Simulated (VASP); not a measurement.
Ir:

```
CELL_PARAMETERS angstrom
2.54645 0.00000 0.00000
0.00000 2.54645 0.00000
0.00000 0.00000 2.62516
ATOMIC_POSITIONS crystal
Ir 0.50000 0.50000 0.00000
```

The cell was generated, and may not be a known phase.

- Program: VASP 6.6.1
- Task: relaxation of cell and atoms
- Functional: PBE
- Potentials or basis: VASP PAW PBE potentials, release 64 (Ir)
- Cutoff: 600 eV
- k mesh: 22 × 22 × 20
- Occupations: gaussian, width 0.1 eV
- Spin: no spin polarisation

At the start: pressure 0.2 GPa; volume 17.02 Å³/atom.

Q: Where does the relaxation end?

A: Over 6 steps the energy falls by 10.8 meV/atom and the volume is 17.00 Å³/atom (-0.1 %); space group Pm-3m (No. 221, to 0.1 Å) before and after.

The path:
| step | energy change (eV) | largest force (eV/Å) | pressure (GPa) | volume (Å³) |
| --- | --- | --- | --- | --- |
| 1 | 0.0000 | 0.0000 | 0.19 | 17.02 |
| 2 | -0.0046 | 0.0000 | -0.49 | 17.06 |
| 3 | -0.0107 | 0.0000 | -0.63 | 17.04 |
| 4 | -0.0107 | 0.0000 | -0.60 | 17.04 |
| 5 | -0.0103 | 0.0000 | 1.48 | 16.90 |
| 6 | -0.0108 | 0.0000 | 0.01 | 17.00 |

Final structure:
```cif
data_structure
_symmetry_space_group_name_H-M 'P 1'
_symmetry_Int_Tables_number 1
_cell_length_a 2.5705
_cell_length_b 2.5705
_cell_length_c 2.5729
_cell_angle_alpha 90.000
_cell_angle_beta 90.000
_cell_angle_gamma 90.000
_cell_volume 17.00
loop_
_atom_site_label
_atom_site_type_symbol
_atom_site_fract_x
_atom_site_fract_y
_atom_site_fract_z
_atom_site_occupancy
Ir1 Ir 0.50000 0.50000 0.00000 1
```

The PBE cell relaxation behind this took 2.3 min of wall time on one MPI rank of Intel Xeon 6975P-C (Granite Rapids). Launch command: `mpirun -np 1 vasp_std > vasp.out`. The host was shared with other jobs.
